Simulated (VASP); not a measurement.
Ag, 4 atoms in the cell. It takes space group Fm-3m (No. 225, cubic). Conventional cell: a = 4.003 Å, b = 4.003 Å, c = 4.003 Å, α = 90.00°, β = 90.00°, γ = 90.00°. Within 3.7 Å of Ag (site symmetry m-3m) lie 12 Ag at 2.83 Å. 

* Program: VASP 6.6.1
* Task: relaxation of cell and atoms
* Functional: LDA
* Potentials or basis: VASP PAW LDA potentials, release 64 (Ag)
* Cutoff: 500 eV
* k mesh: 7 × 7 × 7
* Occupations: fermi-dirac, width 0.05 eV
* Spin: no spin polarisation
* Dipole correction: no
* Further INCAR settings: ALGO = Normal; EDIFF = 1e-07; IBRION = 2; EDIFFG = -0.01; NSW = 80; ISIF = 3

Potentials or basis: VASP PAW LDA potentials, release 64 (Ag).

Command:

```sh
$ cat potpaw_LDA.64/Ag/POTCAR > POTCAR
$ mpirun -np 1 vasp_std > vasp.out
```

Hardware: 1 thread of Intel Xeon 8481C (shared host).

**Question.** Estimate the wall time of this run.

**Answer.** Run time: 51 s on 1 thread of Intel Xeon 8481C (shared host), peak memory 0.16 GiB. Counts: scf iterations 23, k points 20, ion steps 3.
